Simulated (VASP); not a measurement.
# BiSb4 (Pm-3m) in VASP: single point with PBE

Aim: the single point of BiSb4 with PBE.

Program: VASP 6.6.1. These are calculated values, not measurements. Logs are shortened: lines on timing, memory, paths and dates and some standing lists are left out, and cuts for length are marked.

### 1 The cell of the first run

It takes space group Pm-3m (No. 221, cubic). Conventional cell: a = 5.633 Å, b = 5.633 Å, c = 5.633 Å, α = 90.00°, β = 90.00°, γ = 90.00°. Sb (site symmetry 4/mmm) has 2 Sb at 2.82 Å within 3.7 Å. Within 3.7 Å of Sb (site symmetry m-3m) lie 6 Sb at 2.82 Å. Within 5.2 Å of Bi (site symmetry m-3m) lie 20 Sb at 3.98 to 4.88 Å.

The cell was generated, and may not be a known phase.

### 2 Single point, PBE

Input file INCAR:

```
SYSTEM = BiSb4
ALGO     = Normal         ! electronic algorithm
EDIFF    = 1E-6           ! SCF threshold, eV
ENCUT    = 500            ! plane-wave cutoff, eV
GGA      = PE             ! functional
GGA_COMPAT= .False.      
ISIF     = 2              ! what is computed and relaxed
ISMEAR   = 0              ! smearing method
LASPH    = .True.         ! aspherical terms in the spheres
LCHARG   = .False.        ! write CHGCAR
LREAL    = .False.        ! projectors in reciprocal space
LWAVE    = .False.        ! write WAVECAR
NBANDS   = 26             ! bands
NELM     = 120            ! most SCF steps
PREC     = Accurate       ! precision mode
SIGMA    = 0.2            ! smearing width, eV
```

Input file KPOINTS:

```
k-points
0
Gamma
  3 3 3
  0 0 0
```

Input file POSCAR:

```
BiSb4
1.0
    5.6332289230      0.0000000000      0.0000000000
    0.0000000000      5.6332289230      0.0000000000
    0.0000000000      0.0000000000      5.6332289230
Sb Bi
4 1
Direct
    0.0000000000      0.5000000000      0.5000000000
    0.5000000000      0.0000000000      0.5000000000
    0.5000000000      0.5000000000      0.0000000000
    0.5000000000      0.5000000000      0.5000000000
    0.0000000000      0.0000000000      0.0000000000
```

Potentials or basis: VASP PAW PBE potentials, release 64 (Sb, Bi_d).

Command:

```bash
$ cat potpaw_PBE.64/Sb/POTCAR potpaw_PBE.64/Bi_d/POTCAR > POTCAR
$ mpirun -np 1 vasp_std > vasp.out
```

OUTCAR:

```text
SYSTEM = BiSb4
   EDIFF = 1E-6
   ENCUT = 500
   GGA = PE
   ISIF = 2
   ISMEAR = 0
   LASPH = .True.
   LREAL = .False.
   NELM = 120
   PREC = Accurate

 ion  position               nearest neighbor table
   1  0.000  0.500  0.500-   4 2.82   4 2.82
   2  0.500  0.000  0.500-   4 2.82   4 2.82
   3  0.500  0.500  0.000-   4 2.82   4 2.82
   4  0.500  0.500  0.500-   1 2.82   2 2.82   3 2.82   3 2.82   2 2.82   1 2.82
   5  0.000  0.000  0.000-

  LATTYP: Found a simple cubic cell.
 ALAT       =     5.6332289230

  Lattice vectors:

 A1 = (   5.6332289230,   0.0000000000,   0.0000000000)
 A2 = (   0.0000000000,   5.6332289230,   0.0000000000)
 A3 = (   0.0000000000,   0.0000000000,   5.6332289230)

Analysis of symmetry for initial positions (statically):
=====================================================================
 Subroutine PRICEL returns:
 Original cell was already a primitive cell.

 Routine SETGRP: Setting up the symmetry group for a
 simple cubic supercell.

 Subroutine GETGRP returns: Found 48 space group operations
 (whereof 48 operations were pure point group operations)
 out of a pool of 48 trial point group operations.

The static configuration has the point symmetry O_h .

Analysis of symmetry for dynamics (positions and initial velocities):
=====================================================================
 Subroutine PRICEL returns:
 Original cell was already a primitive cell.

 Routine SETGRP: Setting up the symmetry group for a
 simple cubic supercell.

 Subroutine GETGRP returns: Found 48 space group operations
 (whereof 48 operations were pure point group operations)
 out of a pool of 48 trial point group operations.

The dynamic configuration has the point symmetry O_h .

 Subroutine INISYM returns: Found 48 space group operations
 (whereof 48 operations are pure point group operations),
 and found     1 'primitive' translations

----------------------------------------------------------------------------------------

                                     Primitive cell

  volume of cell :     178.7608

  direct lattice vectors                    reciprocal lattice vectors
     5.633228923  0.000000000  0.000000000     0.177518083  0.000000000  0.000000000
     0.000000000  5.633228923  0.000000000     0.000000000  0.177518083  0.000000000
     0.000000000  0.000000000  5.633228923     0.000000000  0.000000000  0.177518083

  length of vectors
     5.633228923  5.633228923  5.633228923     0.177518083  0.177518083  0.177518083

  position of ions in fractional coordinates (direct lattice)
     0.000000000  0.500000000  0.500000000
     0.500000000  0.000000000  0.500000000
     0.500000000  0.500000000  0.000000000
     0.500000000  0.500000000  0.500000000
     0.000000000  0.000000000  0.000000000

  ion indices of the primitive-cell ions
   primitive index   ion index
                 1           1
                 2           2
                 3           3
                 4           4
                 5           5

----------------------------------------------------------------------------------------

 KPOINTS: k-points

Automatic generation of k-mesh.
 Grid dimensions read from file:
 generate k-points for:    3    3    3

 Generating k-lattice:

  Cartesian coordinates                     Fractional coordinates (reciprocal lattice)
     0.059172694  0.000000000  0.000000000     0.333333333  0.000000000  0.000000000
     0.000000000  0.059172694  0.000000000     0.000000000  0.333333333  0.000000000
     0.000000000  0.000000000  0.059172694     0.000000000  0.000000000  0.333333333

  Length of vectors
     0.059172694  0.059172694  0.059172694

  Shift w.r.t. Gamma in fractional coordinates (k-lattice)
     0.000000000  0.000000000  0.000000000

 Subroutine IBZKPT returns following result:
 ===========================================

 Found      4 irreducible k-points:

 Following reciprocal coordinates:
            Coordinates               Weight
  0.000000  0.000000  0.000000      1.000000
  0.333333  0.000000  0.000000      6.000000
  0.333333  0.333333  0.000000     12.000000
  0.333333  0.333333  0.333333      8.000000
   k-points           NKPTS =      4   k-points in BZ     NKDIM =      4   number of bands    NBANDS=     26
   number of dos      NEDOS =    301   number of ions     NIONS =      5
   total plane-waves  NPLWV =  74088
   dimension x,y,z NGX =    42 NGY =   42 NGZ =   42
   dimension x,y,z NGXF=    84 NGYF=   84 NGZF=   84
   ions per type =               4   1
   NGX,Y,Z   is equivalent  to a cutoff of  12.39, 12.39, 12.39 a.u.
   NGXF,Y,Z  is equivalent  to a cutoff of  24.79, 24.79, 24.79 a.u.
 SYSTEM =  BiSb4
   PREC   = accura    normal or accurate (medium, high low for compatibility)
   ISTART =      0    job   : 0-new  1-cont  2-samecut
   ICHARG =      2    charge: 1-file 2-atom 10-const
   ISPIN  =      1    spin polarized calculation?
   LNONCOLLINEAR =      F non collinear calculations
   LSORBIT =      F    spin-orbit coupling
   LASPH  =      T    aspherical Exc in radial PAW
   ENCUT  =  500.0 eV  36.75 Ry    6.06 a.u.  10.27 10.27 10.27*2*pi/ulx,y,z
   NELM   =    120;   NELMIN=  2; NELMDL= -5     # of ELM steps
   EDIFF  = 0.1E-05   stopping-criterion for ELM
   LREAL  =      F    real-space projection
   EDIFFG = 0.1E-04   stopping-criterion for IOM
   NSW    =      0    number of steps for IOM
   IBRION =     -1    ionic relax: 0-MD 1-quasi-New 2-CG
   NFREE  =      0    steps in history (QN), initial steepest desc. (CG)
   ISIF   =      2    stress and relaxation
   ISYM   =      2    0-nonsym 1-usesym 2-fastsym
   POTIM  = 0.5000    time-step for ionic-motion
   TEBEG  =    0.0;   TEEND  =   0.0 temperature during run
   PSTRESS=    0.0 pullay stress
   NELECT =      35.0000    total number of electrons
   NUPDOWN=      -1.0000    fix difference up-down
   EMIN   =  10.00;   EMAX   =-10.00  energy-range for DOS
   EFERMI =   0.00;   METHOD = LEGACY
   ISMEAR =     0;   SIGMA  =   0.20  broadening in eV -4-tet -1-fermi 0-gaus
   EFERMI_NEDOS =   21; number of points for ismear=-14 and -15
   IALGO  =     38    algorithm
   IMIX   =      4    mixing-type and parameters
     AMIX     =   0.40;   BMIX     =  1.00
     AMIX_MAG =   1.60;   BMIX_MAG =  1.00
  volume/ion in A,a.u.               =      35.75       241.27
  Fermi-wavevector in a.u.,A,eV,Ry     =   0.950620  1.796411 12.295281  0.903678
  Thomas-Fermi vector in A             =   2.079013
   LORBIT       =      0    0 simple, 1 ext, 2 COOP (PROOUT), +10 PAW based schemes
   GGA     = PE    functional components
   LHFCALC =     F    Hartree Fock is set to
   AEXX    =    0.0000 exact exchange contribution
   IVDW    =     0    specifies the selected vdW correction
   LEPSILON=     F    determine dielectric tensor
   LRPA    =     F    only Hartree local field effects (RPA)
 non-spin polarized calculation
 Gauss-broadening in eV      SIGMA  =   0.20
  energy-cutoff  :      500.00
  volume of cell :      178.76
 maximum number of plane-waves:      4556
 NGX is ok and might be reduce to    42

 number of electron      35.0000010 magnetization

 Free energy of the ion-electron system (eV)
  ---------------------------------------------------
  ext. energy  EPLUGINS =         0.00000000
  ---------------------------------------------------
  free energy    TOTEN  =       -17.30848072 eV

  energy without entropy =      -17.24578965  energy(sigma->0) =      -17.27713519

 E-fermi :   5.2578     XC(G=0):  -8.9902

 val. band max:        5.2267156907   @ k =   0.0000   0.0000   0.0000
 cond. band min:       5.6479045603   @ k =   0.3333   0.3333   0.0000
 fundamental gap:      0.4211888696
 Fermi energy:         5.2578134762

 k-point     1 :       0.0000    0.0000    0.0000
  band No.  band energies     occupation
      1     -17.8858      2.00000
      2     -17.8858      2.00000
      3     -17.8857      2.00000
      4     -17.8857      2.00000
      5     -17.8857      2.00000
      6      -6.9699      2.00000
      7      -5.0331      2.00000
      8      -2.9628      2.00000
      9      -2.9628      2.00000
     10       0.0737      2.00000
     11       0.2248      2.00000
     12       0.2248      2.00000
     13       0.2248      2.00000
     14       3.9877      2.00000
     15       3.9877      2.00000
     16       3.9877      2.00000
     17       5.2267      1.17405
     18       5.2267      1.17405
     19       5.2267      1.17405
     20       7.4172      0.00000
     21       7.4172      0.00000
     22       7.4172      0.00000
     23       9.1009      0.00000
     24       9.1009      0.00000
     25       9.1009      0.00000
     26       9.3173      0.00000

 k-point     2 :       0.3333    0.0000    0.0000
  band No.  band energies     occupation
      1     -17.8859      2.00000
      2     -17.8859      2.00000
      3     -17.8858      2.00000
      4     -17.8857      2.00000
      5     -17.8855      2.00000
      6      -6.6428      2.00000
      7      -5.2423      2.00000
      8      -3.7157      2.00000
      9      -2.9375      2.00000
     10      -0.9517      2.00000
     11       0.4334      2.00000
     12       0.4334      2.00000
     13       2.9280      2.00000
     14       3.5677      2.00000
     15       3.5677      2.00000
     16       4.6941      1.99993
     17       5.0919      1.75926
     18       5.1460      1.57092
     19       5.1460      1.57092
     20       5.7783      0.00023
     21       6.6295      0.00000
     22       6.6295      0.00000
     23       8.8996      0.00000
     24       9.4205      0.00000
     25      10.6313      0.00000
     26      11.1438      0.00000

 k-point     3 :       0.3333    0.3333    0.0000
  band No.  band energies     occupation
      1     -17.8860      2.00000
      2     -17.8858      2.00000
      3     -17.8858      2.00000
      4     -17.8856      2.00000
      5     -17.8854      2.00000
      6      -6.3155      2.00000
      7      -5.2122      2.00000
      8      -3.9243      2.00000
      9      -3.6371      2.00000
     10      -1.7474      2.00000
     11       0.6183      2.00000
     12       2.8245      2.00000
     13       2.9467      2.00000
     14       3.6601      2.00000
     15       3.8533      2.00000
     16       3.8587      2.00000
     17       4.4528      2.00000
     18       4.4624      2.00000
     19       5.6479      0.00581
     20       5.9945      0.00000
     21       6.5948      0.00000
     22       7.1157      0.00000
     23       8.9847      0.00000
     24       9.0552      0.00000
     25      10.5921      0.00000
     26      11.2697      0.00000

 k-point     4 :       0.3333    0.3333    0.3333
  band No.  band energies     occupation
      1     -17.8860      2.00000
      2     -17.8860      2.00000
      3     -17.8860      2.00000
      4     -17.8853      2.00000
      5     -17.8853      2.00000
      6      -5.9593      2.00000
      7      -5.1664      2.00000
      8      -3.8618      2.00000
      9      -3.8618      2.00000
     10      -3.1322      2.00000
     11       2.2143      2.00000
     12       2.2143      2.00000
     13       2.7504      2.00000
     14       3.3300      2.00000
     15       3.3300      2.00000
     16       4.2897      2.00000
     17       5.8198      0.00007
     18       5.9839      0.00000
     19       5.9839      0.00000
     20       6.3262      0.00000
     21       6.9156      0.00000
     22       6.9156      0.00000
     23       8.5858      0.00000
     24       8.5858      0.00000
     25       9.4903      0.00000
     26      10.8755      0.00000

------------------------ aborting loop because EDIFF is reached ----------------------------------------

  FORCE on cell =-STRESS in cart. coord.  units (eV):
  Direction    XX          YY          ZZ          XY          YZ          ZX
  --------------------------------------------------------------------------------------
  -------------------------------------------------------------------------------------
  Total        0.3586498      0.3586498      0.3586498      0.0000000     -0.0000000      0.0000000
  in kB        3.2144674      3.2144674      3.2144674      0.0000000     -0.0000000      0.0000000
  external PRESSURE =       3.2144674 kB  Pullay stress =       0.0000000 kB

 VOLUME and BASIS-vectors are now :
 -----------------------------------------------------------------------------
  energy-cutoff  :      500.00
  volume of cell :      178.76
      direct lattice vectors                 reciprocal lattice vectors
     5.633228923  0.000000000  0.000000000     0.177518083  0.000000000  0.000000000
     0.000000000  5.633228923  0.000000000     0.000000000  0.177518083  0.000000000
     0.000000000  0.000000000  5.633228923     0.000000000  0.000000000  0.177518083

 POSITION                                       TOTAL-FORCE (eV/Angst)
 -----------------------------------------------------------------------------------
      0.00000      2.81661      2.81661         0.000000      0.000000      0.000000
      2.81661      0.00000      2.81661         0.000000      0.000000      0.000000
      2.81661      2.81661      0.00000         0.000000      0.000000      0.000000
      2.81661      2.81661      2.81661         0.000000      0.000000      0.000000
      0.00000      0.00000      0.00000         0.000000      0.000000      0.000000
 -----------------------------------------------------------------------------------
    total drift:                               -0.000000     -0.000000      0.000000

  FREE ENERGIE OF THE ION-ELECTRON SYSTEM (eV)
  ---------------------------------------------------
  free  energy   TOTEN  =       -17.3084807221 eV

  energy  without entropy=      -17.2457896525  energy(sigma->0) =      -17.27713519
```

Run time: 28 s. Hardware: 1 thread of Intel Xeon (Emerald Rapids), shared host; peak memory 0.25 GiB.

What came out:

```yaml
Free_energy: -17.3085 eV
Pressure: 0.3 GPa
Band_gap_on_the_k_mesh: zero (an odd number of electrons rules out a gap without spin polarisation)
```

Caveat: the k points lie up to 0.37 Å⁻¹ apart, too coarse for converged energies and pressures of a metal; spin-orbit coupling is left out, which moves the levels of the heavy elements; an odd number of electrons without spin polarisation forces a metal; a magnetic or distorted state may lie lower.

The gap in the log of VASP goes by the Fermi energy; the results here count the filled bands.